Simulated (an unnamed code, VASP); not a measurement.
# Ga2O3 in VASP and in the unnamed code

```
Ga O
1.0
     3.13137    0.00000    0.00000
    -1.56568    2.71184    0.00000
     0.00000    0.00000    8.78000
Ga O
2 3
Cartesian
  0.0000 0.0000 7.0226
  0.0000 0.0000 1.7574
  0.0000 1.8079 6.3667
  0.0000 1.8079 2.4133
  0.0000 0.0000 0.0000
```

Alike in both runs: functional PBE; k mesh 6 × 6 × 4; occupations gaussian, width 0.1 eV; collinear spin.

The unnamed code relaxed the structure, and its values are those at the end. VASP's run is a single point on that final structure, the one shown.

```csv
,VASP,unnamed code
version,VASP 6.6.1,unnamed code
potentials or method,"VASP PAW PBE potentials, release 64 (Ga_d, O)","scalar-relativistic, plane waves, PAW"
plane-wave cutoff (eV),520,420
valence electrons in the cell,44,44
```

|  | VASP | unnamed code | unnamed code less VASP |
| --- | --- | --- | --- |
| gap on the k mesh at the Fermi level (eV) | 0.64 | 0.68 | +0.044 |
| least direct gap on the mesh (eV) | 0.64 | 0.68 | +0.044 |
| pressure (GPa) | 0.3 | 0.0 | -0.26 |
| rms of the force components (eV/Å) | 0.023 | 0.004 | -0.0187 |
| net moment per atom (μB) | 0.00 | 0.00 | 0.000 |

With one functional, cell and mesh, what is left measures potentials, basis and numerics. The unnamed code's warnings: seeded moment not kept.

Run times:

|  | VASP | unnamed code |
| --- | --- | --- |
| wall time | not given | 176 s |
| run on | 1 core | 1 thread |
| processor | Intel Xeon 6975P-C (Granite Rapids) | Intel Xeon Platinum 8259CL (Skylake/Cascade Lake) |
| launch command | `mpirun -np 1 vasp_std > vasp.out` | `dft run input.yaml --threads 1 --pin off --max-ram 2560MiB --backend cpu --events-out ev --progress --plain --runs-dir out` |

Each run was timed once on a host shared with other jobs, which can slow it. The unnamed code's time covers its whole relaxation, of 20 steps. The unnamed code was a development build. These times show the scale of the cost.
